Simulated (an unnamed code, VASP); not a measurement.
**Two plane-wave programs on CoO**

```
CELL_PARAMETERS angstrom
0.00000 2.15301 2.15301
2.15301 0.00000 2.15301
2.15301 2.15301 0.00000
ATOMIC_POSITIONS crystal
Co 0.00000 0.00000 0.00000
O 0.25000 0.25000 0.25000
```

Alike in both runs: task single point; functional PBE; k mesh 14 × 14 × 14; occupations gaussian, width 0.02 eV; collinear spin; Hubbard terms Co d U = 3.32 eV.

```csv
,VASP,unnamed code
version,VASP 6.6.1,unnamed code
potentials or method,"VASP PAW PBE potentials, release 64 (Co_sv, O)","scalar-relativistic, plane waves, PAW"
plane-wave cutoff (eV),700,420
valence electrons in the cell,23,23
```

```tsv
	VASP	unnamed code	unnamed code less VASP
gap on the k mesh at the Fermi level (eV)	none	none	-
net moment per atom (μB)	1.48	1.50	+0.022
size of the moment on the site where the two differ most (μB)	2.54	2.35	-0.187
```

Site moments also hang on the region over which each program counts them. The programs project onto different local orbitals, so the same U acts differently, and such runs can settle in different states. A gap of «none» marks a metal or a gap that the smearing closes. The unnamed code's warnings: filled band counts differ across k points.

Time and hardware:

- unnamed code: 54 s of wall time on 1 thread of an Intel Xeon at 2.7 GHz, started by `dft run input.yaml --threads 1 --pin off --max-ram 2560MiB --backend cpu --events-out ev --progress --plain --runs-dir out`.

Each time is that of a single run on a shared host, so it is rough. A run may also have computed things that aren't shown. The unnamed code was a development build.
